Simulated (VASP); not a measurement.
# MoS2 in VASP: single point with r2SCAN

Aim: the single point of MoS2 with r2SCAN.

Program: VASP 6.6.1. These are calculated values, not measurements. Logs are shortened: lines on timing, memory, paths and dates and some standing lists are left out, and cuts for length are marked.

## Step 1: The cell of the first run

The cell holds a slab with vacuum, 3 atoms: a = 3.183 Å, b = 3.183 Å, c = 25.179 Å, α = 90.00°, β = 90.00°, γ = 120.00°.

## Step 2: Single point, r2SCAN

POSCAR

```
MoS2
1.0
    3.1834814278      0.0000000000      0.0000000000
   -1.5917407139      2.7569757890      0.0000000000
    0.0000000000      0.0000000000     25.1794945409
S Mo
2 1
Direct
    0.6666666667      0.3333333333      0.5798856930
    0.6666666667      0.3333333333      0.7040813958
    0.3333333333      0.6666666667      0.6425139700
```

INCAR.step1

```
SYSTEM = MoS2
PREC = Accurate
ENCUT = 440
ISMEAR = 0
SIGMA = 0.04
LREAL = .False.
LASPH = .True.
NELM = 120
LDIPOL = .True.
IDIPOL = 3
DIPOL = 0.5 0.5 0.642
NBANDS = 20
GGA = PE
ALGO = Normal
EDIFF = 1E-5
LWAVE = .True.
LCHARG = .False.
GGA_COMPAT = .False.
NELMDL = -8
```

INCAR.step2

```
SYSTEM = MoS2
PREC = Accurate
ENCUT = 440
EDIFF = 1E-6
ISMEAR = 0
SIGMA = 0.04
LREAL = .False.
LASPH = .True.
NELM = 120
ALGO = Normal
ISIF = 2
LWAVE = .False.
LCHARG = .False.
LDIPOL = .True.
IDIPOL = 3
DIPOL = 0.5 0.5 0.642
METAGGA = R2SCAN
LMIXTAU = .True.
NBANDS = 20
ISTART = 1
GGA_COMPAT = .False.
```

KPOINTS

```
Automatic mesh
0
Gamma
  12 12 1
  0 0 0
```

Potentials or basis: VASP PAW PBE potentials, release 64 (S, Mo_sv).

Launch:

```
$ cat potpaw_PBE.64/S/POTCAR potpaw_PBE.64/Mo_sv/POTCAR > POTCAR
$ cp INCAR.step1 INCAR
$ mpirun -np 1 vasp_std > vasp.out
$ cp INCAR.step2 INCAR
$ mpirun -np 1 vasp_std > vasp.out
```

OUTCAR:

```text
SYSTEM = MoS2
   PREC = Accurate
   ENCUT = 440
   EDIFF = 1E-6
   ISMEAR = 0
   LREAL = .False.
   LASPH = .True.
   NELM = 120
   ISIF = 2
   METAGGA = R2SCAN
   ISTART = 1

 ion  position               nearest neighbor table
   1  0.667  0.333  0.580-   3 2.42   3 2.42   3 2.42
   2  0.667  0.333  0.704-   3 2.40   3 2.40   3 2.40
   3  0.333  0.667  0.643-   2 2.40   2 2.40   2 2.40   1 2.42   1 2.42   1 2.42

  LATTYP: Found a hexagonal cell.
 ALAT       =     3.1834814278
 C/A-ratio  =     7.9094209003

  Lattice vectors:

 A1 = (   3.1834814278,   0.0000000000,   0.0000000000)
 A2 = (  -1.5917407139,   2.7569757890,   0.0000000000)
 A3 = (   0.0000000000,   0.0000000000,  25.1794945409)

Analysis of symmetry for initial positions (statically):
=====================================================================
 Subroutine PRICEL returns:
 Original cell was already a primitive cell.

 Routine SETGRP: Setting up the symmetry group for a
 hexagonal supercell.

 Subroutine GETGRP returns: Found  6 space group operations
 (whereof  6 operations were pure point group operations)
 out of a pool of 24 trial point group operations.

The static configuration has the point symmetry C_3v.

Analysis of symmetry for dynamics (positions and initial velocities):
=====================================================================
 Subroutine PRICEL returns:
 Original cell was already a primitive cell.

 Routine SETGRP: Setting up the symmetry group for a
 hexagonal supercell.

 Subroutine GETGRP returns: Found  6 space group operations
 (whereof  6 operations were pure point group operations)
 out of a pool of 24 trial point group operations.

The dynamic configuration has the point symmetry C_3v.

 Subroutine INISYM returns: Found  6 space group operations
 (whereof  6 operations are pure point group operations),
 and found     1 'primitive' translations

----------------------------------------------------------------------------------------

                                     Primitive cell

  volume of cell :     220.9949

  direct lattice vectors                    reciprocal lattice vectors
     3.183481428  0.000000000  0.000000000     0.314121512  0.181358140  0.000000000
    -1.591740714  2.756975789  0.000000000     0.000000000  0.362716279  0.000000000
     0.000000000  0.000000000 25.179494541     0.000000000  0.000000000  0.039714856

  length of vectors
     3.183481428  3.183481428 25.179494541     0.362716279  0.362716279  0.039714856

  position of ions in fractional coordinates (direct lattice)
     0.666666667  0.333333333  0.579885693
     0.666666667  0.333333333  0.704081396
     0.333333333  0.666666667  0.642513970

  ion indices of the primitive-cell ions
   primitive index   ion index
                 1           1
                 2           2
                 3           3

----------------------------------------------------------------------------------------

 KPOINTS: Automatic mesh

Automatic generation of k-mesh.
 Grid dimensions read from file:
 generate k-points for:   12   12    1

 Generating k-lattice:

  Cartesian coordinates                     Fractional coordinates (reciprocal lattice)
     0.026176793  0.015113178  0.000000000     0.083333333  0.000000000  0.000000000
     0.000000000  0.030226357  0.000000000     0.000000000  0.083333333  0.000000000
     0.000000000  0.000000000  0.039714856     0.000000000  0.000000000  1.000000000

  Length of vectors
     0.030226357  0.030226357  0.039714856

  Shift w.r.t. Gamma in fractional coordinates (k-lattice)
     0.000000000  0.000000000  0.000000000

 Subroutine IBZKPT returns following result:
 ===========================================

 Found     19 irreducible k-points:

 Following reciprocal coordinates:
            Coordinates               Weight
  0.000000  0.000000  0.000000      1.000000
  0.083333  0.000000  0.000000      6.000000
  0.166667  0.000000  0.000000      6.000000
  0.250000  0.000000  0.000000      6.000000
  0.333333  0.000000  0.000000      6.000000
  0.416667  0.000000  0.000000      6.000000
[... 11 lines left out ...]
  0.333333  0.250000  0.000000     12.000000
  0.333333  0.333333  0.000000      2.000000
   k-points           NKPTS =     19   k-points in BZ     NKDIM =     19   number of bands    NBANDS=     20
   number of dos      NEDOS =    301   number of ions     NIONS =      3
   total plane-waves  NPLWV = 103680
   dimension x,y,z NGX =    24 NGY =   24 NGZ =  180
   dimension x,y,z NGXF=    48 NGYF=   48 NGZF=  360
   ions per type =               2   1
   NGX,Y,Z   is equivalent  to a cutoff of  12.53, 12.53, 11.88 a.u.
   NGXF,Y,Z  is equivalent  to a cutoff of  25.07, 25.07, 23.77 a.u.
 SYSTEM =  MoS2
   PREC   = accura    normal or accurate (medium, high low for compatibility)
   ISTART =      1    job   : 0-new  1-cont  2-samecut
   ICHARG =      0    charge: 1-file 2-atom 10-const
   ISPIN  =      1    spin polarized calculation?
   LNONCOLLINEAR =      F non collinear calculations
   LSORBIT =      F    spin-orbit coupling
   LASPH  =      T    aspherical Exc in radial PAW
   ENCUT  =  440.0 eV  32.34 Ry    5.69 a.u.   5.44  5.44 43.07*2*pi/ulx,y,z
   NELM   =    120;   NELMIN=  2; NELMDL=  0     # of ELM steps
   EDIFF  = 0.1E-05   stopping-criterion for ELM
   LREAL  =      F    real-space projection
   EDIFFG = 0.1E-04   stopping-criterion for IOM
   NSW    =      0    number of steps for IOM
   IBRION =     -1    ionic relax: 0-MD 1-quasi-New 2-CG
   NFREE  =      0    steps in history (QN), initial steepest desc. (CG)
   ISIF   =      2    stress and relaxation
   ISYM   =      2    0-nonsym 1-usesym 2-fastsym
   POTIM  = 0.5000    time-step for ionic-motion
   TEBEG  =    0.0;   TEEND  =   0.0 temperature during run
   PSTRESS=    0.0 pullay stress
   NELECT =      26.0000    total number of electrons
   NUPDOWN=      -1.0000    fix difference up-down
   EMIN   =  10.00;   EMAX   =-10.00  energy-range for DOS
   EFERMI =   0.00;   METHOD = LEGACY
   ISMEAR =     0;   SIGMA  =   0.04  broadening in eV -4-tet -1-fermi 0-gaus
   EFERMI_NEDOS =   21; number of points for ismear=-14 and -15
   IALGO  =     38    algorithm
   IMIX   =      4    mixing-type and parameters
     AMIX     =   0.40;   BMIX     =  1.00
     AMIX_MAG =   1.60;   BMIX_MAG =  1.00
  volume/ion in A,a.u.               =      73.66       497.12
  Fermi-wavevector in a.u.,A,eV,Ry     =   0.802180  1.515900  8.755251  0.643493
  Thomas-Fermi vector in A             =   1.909808
   LORBIT       =      0    0 simple, 1 ext, 2 COOP (PROOUT), +10 PAW based schemes
   METAGGA = R2SCAN    functional components
   LHFCALC =     F    Hartree Fock is set to
   AEXX    =    0.0000 exact exchange contribution
   IVDW    =     0    specifies the selected vdW correction
   LEPSILON=     F    determine dielectric tensor
   LRPA    =     F    only Hartree local field effects (RPA)
 non-spin polarized calculation
 Gauss-broadening in eV      SIGMA  =   0.04
  energy-cutoff  :      440.00
  volume of cell :      220.99
 maximum number of plane-waves:      4731
 NGX is ok and might be reduce to    24
   NGX = 11   NGY = 11   NGZ = 87

 number of electron      25.9999997 magnetization

 dipolmoment           0.000000      0.000000      0.000702 electrons x Angstroem

 Free energy of the ion-electron system (eV)
  ---------------------------------------------------
  ext. energy  EPLUGINS =         0.00000000
  ---------------------------------------------------
  free energy    TOTEN  =       -44.99521263 eV

  energy without entropy =      -44.99521263  energy(sigma->0) =      -44.99521263

 E-fermi :  -2.6894     XC(G=0):  -3.0643

 val. band max:       -3.0066571424   @ k =   0.0000   0.0000   0.0000
 cond. band min:      -1.2466490690   @ k =   0.3333   0.3333   0.0000
 fundamental gap:      1.7600080734
 Fermi energy:        -2.6893774156

 k-point     1 :       0.0000    0.0000    0.0000
  band No.  band energies     occupation
      1     -65.8359      2.00000
      2     -39.2451      2.00000
      3     -39.0344      2.00000
      4     -39.0344      2.00000
      5     -17.7686      2.00000
      6     -16.4065      2.00000
[... 12 lines left out ...]
     19       3.1534      0.00000
     20       3.3878      0.00000

 k-point     2 :       0.0833    0.0000    0.0000
  band No.  band energies     occupation
      1     -65.8332      2.00000
      2     -39.2397      2.00000
      3     -39.0616      2.00000
      4     -39.0406      2.00000
      5     -17.6621      2.00000
      6     -16.3637      2.00000
[... 12 lines left out ...]
     19       3.2900      0.00000
     20       3.5610      0.00000

 k-point     3 :       0.1667    0.0000    0.0000
  band No.  band energies     occupation
      1     -65.8257      2.00000
      2     -39.2248      2.00000
      3     -39.1355      2.00000
      4     -39.0574      2.00000
      5     -17.3597      2.00000
      6     -16.2422      2.00000
[... 12 lines left out ...]
     19       3.6933      0.00000
     20       3.9803      0.00000

 k-point     4 :       0.2500    0.0000    0.0000
  band No.  band energies     occupation
      1     -65.8154      2.00000
      2     -39.2351      2.00000
      3     -39.2043      2.00000
      4     -39.0803      2.00000
      5     -16.9131      2.00000
      6     -16.0642      2.00000
[... 12 lines left out ...]
     19       4.3379      0.00000
     20       4.6157      0.00000

 k-point     5 :       0.3333    0.0000    0.0000
  band No.  band energies     occupation
      1     -65.8050      2.00000
      2     -39.3332      2.00000
      3     -39.1838      2.00000
      4     -39.1030      2.00000
      5     -16.4139      2.00000
      6     -15.8693      2.00000
[... 12 lines left out ...]
     19       5.0879      0.00000
     20       5.3773      0.00000

 k-point     6 :       0.4167    0.0000    0.0000
  band No.  band energies     occupation
      1     -65.7975      2.00000
      2     -39.4040      2.00000
      3     -39.1688      2.00000
      4     -39.1196      2.00000
      5     -16.0015      2.00000
      6     -15.7124      2.00000
[... 12 lines left out ...]
     19       5.3571      0.00000
     20       5.5880      0.00000

 k-point     7 :       0.5000    0.0000    0.0000
  band No.  band energies     occupation
      1     -65.7947      2.00000
      2     -39.4298      2.00000
      3     -39.1632      2.00000
      4     -39.1257      2.00000
      5     -15.8379      2.00000
      6     -15.6503      2.00000
[... 12 lines left out ...]
     19       5.4340      0.00000
     20       5.8754      0.00000
[... 162 lines left out ...]
 k-point    15 :       0.3333    0.1667    0.0000
  band No.  band energies     occupation
      1     -65.7947      2.00000
      2     -39.3805      2.00000
      3     -39.1772      2.00000
      4     -39.1633      2.00000
      5     -15.8576      2.00000
      6     -15.6345      2.00000
[... 12 lines left out ...]
     19       6.2216      0.00000
     20       6.2909      0.00000

 k-point    16 :       0.4167    0.1667    0.0000
  band No.  band energies     occupation
      1     -65.7923      2.00000
      2     -39.3976      2.00000
      3     -39.1878      2.00000
      4     -39.1585      2.00000
      5     -15.7158      2.00000
      6     -15.5744      2.00000
[... 12 lines left out ...]
     19       6.6267      0.00000
     20       6.7787      0.00000

 k-point    17 :       0.2500    0.2500    0.0000
  band No.  band energies     occupation
      1     -65.7947      2.00000
      2     -39.3571      2.00000
      3     -39.2012      2.00000
      4     -39.1633      2.00000
      5     -15.8641      2.00000
      6     -15.6291      2.00000
[... 12 lines left out ...]
     19       5.8864      0.00000
     20       6.3206      0.00000

 k-point    18 :       0.3333    0.2500    0.0000
  band No.  band energies     occupation
      1     -65.7909      2.00000
      2     -39.3620      2.00000
      3     -39.2407      2.00000
      4     -39.1558      2.00000
      5     -15.6458      2.00000
      6     -15.5276      2.00000
[... 12 lines left out ...]
     19       5.6958      0.00000
     20       6.9456      0.00000

 k-point    19 :       0.3333    0.3333    0.0000
  band No.  band energies     occupation
      1     -65.7895      2.00000
      2     -39.3323      2.00000
      3     -39.2869      2.00000
      4     -39.1530      2.00000
      5     -15.5699      2.00000
      6     -15.4827      2.00000
[... 12 lines left out ...]
     19       5.1141      0.00000
     20       7.2574      0.00000

------------------------ aborting loop because EDIFF is reached ----------------------------------------

 vacuum level on the upper side and lower side of the slab       (xc-potential included)        -0.022        -0.034

  FORCE on cell =-STRESS in cart. coord.  units (eV):
  Direction    XX          YY          ZZ          XY          YZ          ZX
  --------------------------------------------------------------------------------------
  -------------------------------------------------------------------------------------
  Total       -0.2231774     -0.2231774     -0.7167646     -0.0000000     -0.0000000      0.0000000
  in kB       -1.6179997     -1.6179997     -5.1964274     -0.0000000     -0.0000000      0.0000000
  external PRESSURE =      -2.8108090 kB  Pullay stress =       0.0000000 kB

 VOLUME and BASIS-vectors are now :
 -----------------------------------------------------------------------------
  energy-cutoff  :      440.00
  volume of cell :      220.99
      direct lattice vectors                 reciprocal lattice vectors
     3.183481428  0.000000000  0.000000000     0.314121512  0.181358140  0.000000000
    -1.591740714  2.756975789  0.000000000     0.000000000  0.362716279  0.000000000
     0.000000000  0.000000000 25.179494541     0.000000000  0.000000000  0.039714856

 POSITION                                       TOTAL-FORCE (eV/Angst)
 -----------------------------------------------------------------------------------
      1.59174      0.91899     14.60123        -0.000000      0.000000      0.413972
      1.59174      0.91899     17.72841         0.000000      0.000000     -0.005689
     -0.00000      1.83798     16.17818        -0.000000     -0.000000     -0.408284
 -----------------------------------------------------------------------------------
    total drift:                               -0.000000      0.000000      0.000024

  FREE ENERGIE OF THE ION-ELECTRON SYSTEM (eV)
  ---------------------------------------------------
  free  energy   TOTEN  =       -44.9952126269 eV

  energy  without entropy=      -44.9952126269  energy(sigma->0) =      -44.99521263

 vacuum level on the upper side and lower side of the slab         3.096         3.083
```

Wall time 4 min (1 thread of Intel Xeon Platinum 8375C at 2.90GHz (Ice Lake), shared host); peak memory 0.37 GiB.

Results:

```yaml
Free_energy: -44.9952 eV
Largest_force: 0.414 eV/Å
Band_gap_on_the_k_mesh: 1.76 eV (least direct gap 1.79 eV)
```

Forces in eV/Å, atoms in the order of the input:
```
S    0.000  0.000  0.414
S    0.000  0.000 -0.006
Mo   0.000  0.000 -0.408
```

Levels at points of the mesh, in eV from the valence-band top:
```csv
k point,band 10,band 11,band 12,band 13,band 14,band 15,band 16,band 17
"(0.00, 0.00, 0.00)",-1.91,-1.62,-1.62,0.00,2.91,2.91,3.16,3.16
"(0.50, 0.00, 0.00)",-3.34,-2.03,-1.09,-0.66,2.37,2.89,4.16,4.52
```

Caveat: the PAW data sets were made with another functional, which shifts forces and pressure a little.
